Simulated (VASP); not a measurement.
Te2Mo:

```xyz
3
Lattice="1.7510 1.0109 7.0688 -1.7510 1.0109 7.0688 0.0000 -2.0218 7.0688" Properties=species:S:1:pos:R:3 pbc="T T T"
Mo    0.0000    0.0000    0.0000
Te    0.0000    0.0000    5.2287
Te    0.0000    0.0000   15.9776
```

Base run:

- Program: VASP 6.6.1
- Functional: PBE
- Potentials or basis: VASP PAW PBE potentials, release 64 (Mo_sv, Te)
- Cutoff: 500 eV
- k mesh: 6 × 6 × 6
- Occupations: fermi-dirac, width 0.02 eV
- Spin: no spin polarisation

Its results: band gap on the k mesh 0.02 eV (least direct gap 0.39 eV); pressure 1.8 GPa; largest force 0.269 eV/Å.

Q: The run is repeated on the same cell with these changes: functional from PBE to r2SCAN; cutoff from 500 eV to 550 eV. What comes out?

A: Band gap on the k mesh 0.03 eV (least direct gap 0.39 eV); pressure 1.3 GPa; largest force 0.009 eV/Å.

Caveats: spin-orbit coupling is left out, which moves the levels of the heavy elements; the PAW data sets were made with another functional, which shifts forces and pressure a little (at least some runs).

A k mesh can miss the band edges.

Wall times with 3 atoms in the input: PBE single point, 3.4 min; r2SCAN single point, 12 min. They ran on one MPI rank of Intel Xeon 8481C. Launch command: `mpirun -np 1 vasp_std > vasp.out`. This isn't a like-for-like benchmark. The hosts were shared with other jobs.
